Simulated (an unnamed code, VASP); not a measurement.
Hf27ZnH10C4O54: VASP beside the unnamed code

```
Hf O Zn C H
1.0
    10.77631    0.00000    0.00000
     5.38815    9.33256    0.00000
     0.00000    0.00000   22.83235
Hf O Zn C H
27 54 1 4 10
Direct
  0.11111 0.11111 0.14161
  0.44444 0.11111 0.14161
  0.77778 0.11111 0.14161
  0.11111 0.44444 0.14161
  0.44444 0.44444 0.14161
  0.77778 0.44444 0.14161
  0.11111 0.77778 0.14161
  0.44444 0.77778 0.14161
  0.77778 0.77778 0.14161
  0.88906 0.22202 0.26765
  0.22241 0.22271 0.26807
  0.55471 0.22287 0.26819
  0.88901 0.55508 0.26793
  0.22305 0.55506 0.26851
  0.55492 0.55566 0.26816
  0.88908 0.88928 0.26789
  0.22219 0.88854 0.26789
  0.55548 0.88882 0.26782
  0.99941 0.99988 0.39445
  0.33415 0.99969 0.39446
  0.66636 0.00014 0.39384
  0.99920 0.33397 0.39427
  0.33201 0.33305 0.39610
  0.66883 0.33196 0.39459
  0.99862 0.66766 0.39470
  0.33273 0.66920 0.39535
  0.66677 0.66693 0.39402
  0.11172 0.11068 0.42852
  0.44724 0.10549 0.42791
  0.77803 0.11112 0.42927
  0.10658 0.44833 0.42775
  0.44795 0.44171 0.43245
  0.77843 0.44400 0.42910
  0.10668 0.77865 0.42865
  0.44639 0.78105 0.42731
  0.77943 0.77664 0.42926
  0.88889 0.22222 0.17372
  0.22222 0.22222 0.17372
  0.55556 0.22222 0.17372
  0.88889 0.55556 0.17372
  0.22222 0.55556 0.17372
  0.55556 0.55556 0.17372
  0.88889 0.88889 0.17372
  0.22222 0.88889 0.17372
  0.55556 0.88889 0.17372
  0.00060 0.00014 0.30053
  0.33273 0.00008 0.30109
  0.66543 0.00272 0.29976
  0.00083 0.33240 0.30057
  0.33282 0.33337 0.30049
  0.66678 0.33325 0.30037
  0.00274 0.66535 0.30110
  0.33324 0.66743 0.30026
  0.66488 0.66533 0.29996
  0.11138 0.11100 0.23550
  0.44370 0.11099 0.23559
  0.77846 0.11110 0.23553
  0.11076 0.44454 0.23564
  0.44425 0.44452 0.23562
  0.77851 0.44385 0.23558
  0.11080 0.77805 0.23561
  0.44382 0.77867 0.23544
  0.77837 0.77733 0.23635
  0.88838 0.22236 0.36249
  0.22261 0.22383 0.36323
  0.55366 0.22447 0.36312
  0.88642 0.55635 0.36157
  0.22823 0.55318 0.36378
  0.55340 0.55463 0.36334
  0.88673 0.89042 0.36171
  0.22191 0.88684 0.36312
  0.55985 0.88699 0.36122
  0.00000 0.00000 0.10949
  0.33333 0.00000 0.10949
  0.66667 0.00000 0.10949
  0.00000 0.33333 0.10949
  0.33333 0.33333 0.10949
  0.66667 0.33333 0.10949
  0.00000 0.66667 0.10949
  0.33333 0.66667 0.10949
  0.66667 0.66667 0.10949
  0.34778 0.49174 0.52457
  0.31554 0.33072 0.54134
  0.17080 0.37699 0.57075
  0.35771 0.66537 0.54230
  0.50978 0.63275 0.55768
  0.40419 0.26221 0.57126
  0.33140 0.25684 0.50500
  0.15598 0.44045 0.61050
  0.15972 0.28447 0.58368
  0.08132 0.44325 0.54123
  0.28496 0.71688 0.57966
  0.31282 0.74868 0.50801
  0.55064 0.56516 0.59699
  0.51481 0.73078 0.56622
  0.58690 0.57459 0.52241
```

Alike in both runs: task single point; functional PBE; dispersion D3(BJ); k mesh 1 × 1 × 1; occupations gaussian, width 0.03 eV; no spin polarisation.

```csv
,VASP,unnamed code
version,VASP 6.6.1,unnamed code
potentials or method,"VASP PAW PBE potentials, release 64 (Hf_pv, O, Zn, C, H)","scalar-relativistic, plane waves, PAW"
plane-wave cutoff (eV),520,550
valence electrons in the cell,632,1064
```

```tsv
	VASP	unnamed code	unnamed code less VASP
rms of the force components (eV/Å)	0.150	0.136	-0.0140
```

Atom by atom the forces differ by 0.047 eV/Å (rms over components). VASP's potentials hold 632 valence electrons a cell and the unnamed code's 1064, so a difference there can come from the potentials and not from the codes.

The k mesh is coarse, so the values compare programs but aren't converged. Neither program's run includes spin-orbit coupling.

Run times:

- unnamed code: 4.8 s of wall time on 1 NVIDIA H100 GPU, with 4 threads of an AMD EPYC 7R13 (Zen 3).

Each run was timed once on a shared host, so it is rough. A time includes anything else that the run computed. The unnamed code was a development build. These times show the scale of the cost.
